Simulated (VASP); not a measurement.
# BP in VASP: notebook, part 3 of 3

VASP 6.6.1.

### Step 7. Relaxation of the atoms, PBEsol

File INCAR:

```
ALGO = Normal ; EDIFF = 1E-7
EDIFFG = -0.01 ; ENCUT = 450
GGA = PS ; GGA_COMPAT = False
IBRION = 2 ; ISIF = 2
ISMEAR = 0 ; LASPH = True
LCHARG = False ; LREAL = False
LWAVE = False ; NELM = 120
NELMIN = 4 ; NSW = 50
PREC = Accurate ; SIGMA = 0.05
```

File KPOINTS:

```
k-points
0
Gamma
  10 10 10
```

File POSCAR:

```
BP
1.0
    0.0000000000      2.2599777129      2.2599777129
    2.2599777129      0.0000000000      2.2599777129
    2.2599777129      2.2599777129      0.0000000000
B P
1 1
Direct
    0.0000000000      0.0000000000      0.0000000000
    0.7500000000      0.7500000000      0.7500000000
```

Potentials or basis: VASP PAW PBE potentials, release 64 (B, P).

Launch:

```
> cat potpaw_PBE.64/B/POTCAR potpaw_PBE.64/P/POTCAR > POTCAR
> mpirun -np 1 vasp_std > vasp.out
```

OUTCAR:

```text
EDIFF = 1E-7
   EDIFFG = -0.01
   ENCUT = 450
   GGA = PS
   IBRION = 2
   ISIF = 2
   ISMEAR = 0
   LASPH = True
   LREAL = False
   NELM = 120
   NELMIN = 4
   NSW = 50
   PREC = Accurate

 ion  position               nearest neighbor table
   1  0.000  0.000  0.000-   2 1.96   2 1.96   2 1.96   2 1.96
   2  0.750  0.750  0.750-   1 1.96   1 1.96   1 1.96   1 1.96

  LATTYP: Found a face centered cubic cell.
 ALAT       =     4.5199554258

  Lattice vectors:

 A1 = (   0.0000000000,   2.2599777129,   2.2599777129)
 A2 = (   2.2599777129,   0.0000000000,   2.2599777129)
 A3 = (   2.2599777129,   2.2599777129,   0.0000000000)

Analysis of symmetry for initial positions (statically):
=====================================================================
 Subroutine PRICEL returns:
 Original cell was already a primitive cell.

 Routine SETGRP: Setting up the symmetry group for a
 face centered cubic supercell.

 Subroutine GETGRP returns: Found 24 space group operations
 (whereof 24 operations were pure point group operations)
 out of a pool of 48 trial point group operations.

The static configuration has the point symmetry T_d .

Analysis of symmetry for dynamics (positions and initial velocities):
=====================================================================
 Subroutine PRICEL returns:
 Original cell was already a primitive cell.

 Routine SETGRP: Setting up the symmetry group for a
 face centered cubic supercell.

 Subroutine GETGRP returns: Found 24 space group operations
 (whereof 24 operations were pure point group operations)
 out of a pool of 48 trial point group operations.

The dynamic configuration has the point symmetry T_d .

 Subroutine INISYM returns: Found 24 space group operations
 (whereof 24 operations are pure point group operations),
 and found     1 'primitive' translations

----------------------------------------------------------------------------------------

                                     Primitive cell

  volume of cell :      23.0857

  direct lattice vectors                    reciprocal lattice vectors
     0.000000000  2.259977713  2.259977713    -0.221241120  0.221241120  0.221241120
     2.259977713  0.000000000  2.259977713     0.221241120 -0.221241120  0.221241120
     2.259977713  2.259977713  0.000000000     0.221241120  0.221241120 -0.221241120

  length of vectors
     3.196091132  3.196091132  3.196091132     0.383200860  0.383200860  0.383200860

  position of ions in fractional coordinates (direct lattice)
     0.000000000  0.000000000  0.000000000
     0.750000000  0.750000000  0.750000000

  ion indices of the primitive-cell ions
   primitive index   ion index
                 1           1
                 2           2

----------------------------------------------------------------------------------------

 KPOINTS: k-points

Automatic generation of k-mesh.
 Grid dimensions read from file:
 generate k-points for:   10   10   10

 Generating k-lattice:

  Cartesian coordinates                     Fractional coordinates (reciprocal lattice)
    -0.022124112  0.022124112  0.022124112     0.100000000  0.000000000  0.000000000
     0.022124112 -0.022124112  0.022124112     0.000000000  0.100000000  0.000000000
     0.022124112  0.022124112 -0.022124112     0.000000000  0.000000000  0.100000000

  Length of vectors
     0.038320086  0.038320086  0.038320086

  Shift w.r.t. Gamma in fractional coordinates (k-lattice)
     0.000000000  0.000000000  0.000000000

 Subroutine IBZKPT returns following result:
 ===========================================

 Found     47 irreducible k-points:

 Following reciprocal coordinates:
            Coordinates               Weight
  0.000000  0.000000  0.000000      1.000000
  0.100000  0.000000  0.000000      8.000000
  0.200000  0.000000  0.000000      8.000000
  0.300000  0.000000  0.000000      8.000000
  0.400000  0.000000  0.000000      8.000000
  0.500000  0.000000  0.000000      4.000000
[... 16 lines left out ...]
  0.300000  0.300000  0.000000      6.000000
  0.400000  0.300000  0.000000     24.000000
 [... further k-points ...]
   k-points           NKPTS =     47   k-points in BZ     NKDIM =     47   number of bands    NBANDS=      8
   number of dos      NEDOS =    301   number of ions     NIONS =      2
   total plane-waves  NPLWV =  13824
   dimension x,y,z NGX =    24 NGY =   24 NGZ =   24
   dimension x,y,z NGXF=    48 NGYF=   48 NGZF=   48
   ions per type =               1   1
   NGX,Y,Z   is equivalent  to a cutoff of  12.48, 12.48, 12.48 a.u.
   NGXF,Y,Z  is equivalent  to a cutoff of  24.97, 24.97, 24.97 a.u.
 SYSTEM =  unknown system
   PREC   = accura    normal or accurate (medium, high low for compatibility)
   ISTART =      0    job   : 0-new  1-cont  2-samecut
   ICHARG =      2    charge: 1-file 2-atom 10-const
   ISPIN  =      1    spin polarized calculation?
   LNONCOLLINEAR =      F non collinear calculations
   LSORBIT =      F    spin-orbit coupling
   LASPH  =      T    aspherical Exc in radial PAW
   ENCUT  =  450.0 eV  33.07 Ry    5.75 a.u.   5.53  5.53  5.53*2*pi/ulx,y,z
   NELM   =    120;   NELMIN=  4; NELMDL= -5     # of ELM steps
   EDIFF  = 0.1E-06   stopping-criterion for ELM
   LREAL  =      F    real-space projection
   EDIFFG = -.1E-01   stopping-criterion for IOM
   NSW    =     50    number of steps for IOM
   IBRION =      2    ionic relax: 0-MD 1-quasi-New 2-CG
   NFREE  =      1    steps in history (QN), initial steepest desc. (CG)
   ISIF   =      2    stress and relaxation
   ISYM   =      2    0-nonsym 1-usesym 2-fastsym
   POTIM  = 0.5000    time-step for ionic-motion
   TEBEG  =    0.0;   TEEND  =   0.0 temperature during run
   PSTRESS=    0.0 pullay stress
   NELECT =       8.0000    total number of electrons
   NUPDOWN=      -1.0000    fix difference up-down
   EMIN   =  10.00;   EMAX   =-10.00  energy-range for DOS
   EFERMI =   0.00;   METHOD = LEGACY
   ISMEAR =     0;   SIGMA  =   0.05  broadening in eV -4-tet -1-fermi 0-gaus
   EFERMI_NEDOS =   21; number of points for ismear=-14 and -15
   IALGO  =     38    algorithm
   IMIX   =      4    mixing-type and parameters
     AMIX     =   0.40;   BMIX     =  1.00
     AMIX_MAG =   1.60;   BMIX_MAG =  1.00
  volume/ion in A,a.u.               =      11.54        77.89
  Fermi-wavevector in a.u.,A,eV,Ry     =   1.149893  2.172982 17.990349  1.322253
  Thomas-Fermi vector in A             =   2.286560
   LORBIT       =      0    0 simple, 1 ext, 2 COOP (PROOUT), +10 PAW based schemes
   GGA     = PS    functional components
   LHFCALC =     F    Hartree Fock is set to
   AEXX    =    0.0000 exact exchange contribution
   IVDW    =     0    specifies the selected vdW correction
   LEPSILON=     F    determine dielectric tensor
   LRPA    =     F    only Hartree local field effects (RPA)
 conjugate gradient relaxation of ions
 non-spin polarized calculation
 Gauss-broadening in eV      SIGMA  =   0.05
  energy-cutoff  :      450.00
  volume of cell :       23.09
 maximum number of plane-waves:       531
 NGX is ok and might be reduce to    24

 number of electron       8.0000001 magnetization

 Free energy of the ion-electron system (eV)
  ---------------------------------------------------
  ext. energy  EPLUGINS =         0.00000000
  ---------------------------------------------------
  free energy    TOTEN  =       -13.67304355 eV

  energy without entropy =      -13.67304355  energy(sigma->0) =      -13.67304355

 E-fermi :   7.7882     XC(G=0): -11.0962

 val. band max:        7.5476270496   @ k =   0.0000   0.0000   0.0000
 cond. band min:       8.6630218684   @ k =   0.4000   0.4000   0.0000
 fundamental gap:      1.1153948188
 Fermi energy:         7.7882279745

 k-point     1 :       0.0000    0.0000    0.0000
  band No.  band energies     occupation
      1      -8.0578      2.00000
      2       7.5476      2.00000
      3       7.5476      2.00000
      4       7.5476      2.00000
      5      10.9221      0.00000
      6      10.9221      0.00000
      7      10.9221      0.00000
      8      15.0718      0.00000
[... 243 lines left out ...]
 k-point    24 :       0.4000    0.3000    0.0000
  band No.  band energies     occupation
      1      -5.0753      2.00000
      2       1.3570      2.00000
      3       3.4135      2.00000
      4       3.9663      2.00000
      5       9.2504      0.00000
      6      11.0409      0.00000
      7      17.0798      0.00000
      8      17.0842      0.00000

 [... further k-points ...]

------------------------ aborting loop because EDIFF is reached ----------------------------------------

  FORCE on cell =-STRESS in cart. coord.  units (eV):
  Direction    XX          YY          ZZ          XY          YZ          ZX
  --------------------------------------------------------------------------------------
  -------------------------------------------------------------------------------------
  Total        0.0233146      0.0233146      0.0233146      0.0000000     -0.0000000      0.0000000
  in kB        1.6180640      1.6180640      1.6180640      0.0000000     -0.0000000      0.0000000
  external PRESSURE =       1.6180640 kB  Pullay stress =       0.0000000 kB

 VOLUME and BASIS-vectors are now :
 -----------------------------------------------------------------------------
  energy-cutoff  :      450.00
  volume of cell :       23.09
      direct lattice vectors                 reciprocal lattice vectors
     0.000000000  2.259977713  2.259977713    -0.221241120  0.221241120  0.221241120
     2.259977713  0.000000000  2.259977713     0.221241120 -0.221241120  0.221241120
     2.259977713  2.259977713  0.000000000     0.221241120  0.221241120 -0.221241120

 POSITION                                       TOTAL-FORCE (eV/Angst)
 -----------------------------------------------------------------------------------
      0.00000      0.00000      0.00000         0.000000      0.000000      0.000000
      3.38997      3.38997      3.38997        -0.000000     -0.000000     -0.000000
 -----------------------------------------------------------------------------------
    total drift:                               -0.000000     -0.000000     -0.000000

  FREE ENERGIE OF THE ION-ELECTRON SYSTEM (eV)
  ---------------------------------------------------
  free  energy   TOTEN  =       -13.6730435464 eV

  energy  without entropy=      -13.6730435464  energy(sigma->0) =      -13.67304355

 reached required accuracy - stopping structural energy minimisation
```

OSZICAR:

```text
N       E                     dE             d eps       ncg     rms          rms(c)
DAV:   1     0.810997188008E+01    0.81100E+01   -0.40331E+03   760   0.829E+02
DAV:   2    -0.141917194602E+02   -0.22302E+02   -0.21368E+02  1200   0.106E+02
DAV:   3    -0.144061684388E+02   -0.21445E+00   -0.21445E+00   800   0.141E+01
DAV:   4    -0.144067662519E+02   -0.59781E-03   -0.59781E-03  1272   0.773E-01
DAV:   5    -0.144067664254E+02   -0.17349E-06   -0.17349E-06   832   0.103E-02    0.714E+00
DAV:   6    -0.137852790955E+02    0.62149E+00   -0.15711E+00   792   0.675E+00    0.387E+00
DAV:   7    -0.136826108568E+02    0.10267E+00   -0.28112E-01  1136   0.318E+00    0.120E+00
DAV:   8    -0.136728697946E+02    0.97411E-02   -0.27800E-02   824   0.112E+00    0.194E-01
DAV:   9    -0.136729821329E+02   -0.11234E-03   -0.48881E-04  1064   0.203E-01    0.106E-01
DAV:  10    -0.136730390197E+02   -0.56887E-04   -0.12246E-04   832   0.819E-02    0.207E-02
DAV:  11    -0.136730432384E+02   -0.42188E-05   -0.43472E-06  1096   0.186E-02    0.254E-02
DAV:  12    -0.136730435262E+02   -0.28778E-06   -0.14587E-06   840   0.724E-03    0.428E-03
DAV:  13    -0.136730435464E+02   -0.20195E-07   -0.30753E-08   424   0.157E-03
   1 F= -.13673044E+02 E0= -.13673044E+02  d E =-.136730E+02
```

CONTCAR:

```text
BP
   1.00000000000000
     0.0000000000000000    2.2599777129000000    2.2599777129000000
     2.2599777129000000    0.0000000000000000    2.2599777129000000
     2.2599777129000000    2.2599777129000000    0.0000000000000000
  B               P
     1     1
Direct
     0.0000000000000000    0.0000000000000000    0.0000000000000000
     0.7500000000000000    0.7500000000000000    0.7500000000000000

  0.00000000E+00  0.00000000E+00  0.00000000E+00
  0.00000000E+00  0.00000000E+00  0.00000000E+00
```

Wall time 13 s (1 thread of Intel Xeon 8259CL, shared host); peak memory 0.13 GiB.

What came out:

| Item | Value |
| --- | --- |
| Free energy | -13.6730 eV |
| Pressure after relaxing | 0.2 GPa |
| Band gap on the k mesh | 1.12 eV (least direct gap 3.37 eV) |

Final structure:
```yaml
crystal:
  lattice:
    - [0.00000, 2.25998, 2.25998]
    - [2.25998, 0.00000, 2.25998]
    - [2.25998, 2.25998, 0.00000]
  atoms:
    - { symbol: B, position: [0.00000, 0.00000, 0.00000] }
    - { symbol: P, position: [0.75000, 0.75000, 0.75000] }
```

Levels at points of the mesh, in eV from the valence-band top:
```csv
k point,band 1,band 2,band 3,band 4,band 5,band 6,band 7,band 8
"(0.00, 0.00, 0.00)",-15.61,0.00,0.00,0.00,3.37,3.37,3.37,7.52
"(0.50, 0.00, 0.00)",-12.21,-9.18,-1.78,-1.78,3.80,4.66,4.66,9.97
"(0.50, 0.50, 0.00)",-10.67,-8.66,-4.19,-4.19,1.20,1.51,12.21,12.21
```

Caveat: the relaxation stopped at its first step, so nothing moved; the PAW data sets were made with another functional, which shifts forces and pressure a little. A k mesh can miss the band edges.

### Step 8. Overview

| task | cell | cutoff (eV) | gap on the mesh (eV) | pressure (GPa) |
| --- | --- | --- | --- | --- |
| single point | a = 3.196 Å, angles 60.0°, 2 atoms | 500 | 1.12 | 0.1 |
| single point | a = 3.138, b = 3.196 Å, angles 59.4, 61.2, 59.4°, 2 atoms | 500 | 0.50 | 6.9 |
| single point | a = 3.255, b = 3.196 Å, angles 60.6, 58.8, 60.6°, 2 atoms | 500 | 0.89 | -5.6 |
| single point | a = 3.315, b = 3.196 Å, angles 61.2, 57.6, 61.2°, 2 atoms | 500 | 0.69 | -10.4 |
| relaxation of the atoms | atoms relaxed from a = 3.196 Å, angles 60.0°, 2 atoms | 450 | 1.12 | 0.2 |

Alike in all rows: level PBEsol; potentials or basis VASP PAW PBE potentials, release 64 (B, P); no spin polarisation; k mesh 10 × 10 × 10; smearing gaussian 0.05 eV.

Caveats: the PAW data sets were made with another functional, which shifts forces and pressure a little; semilocal functionals underestimate gaps, and a narrow one can read as zero (at least some runs); the stress differs along the axes, from 4 to 13 GPa (at least some runs); the stress differs along the axes, from -12 to -2 GPa (at least some runs); the stress differs along the axes, from -23 to -4 GPa (at least some runs); the relaxation stopped at its first step, so nothing moved (at least some runs).

Total energies depend on the potentials used, so only differences within one code and one set of settings carry meaning.
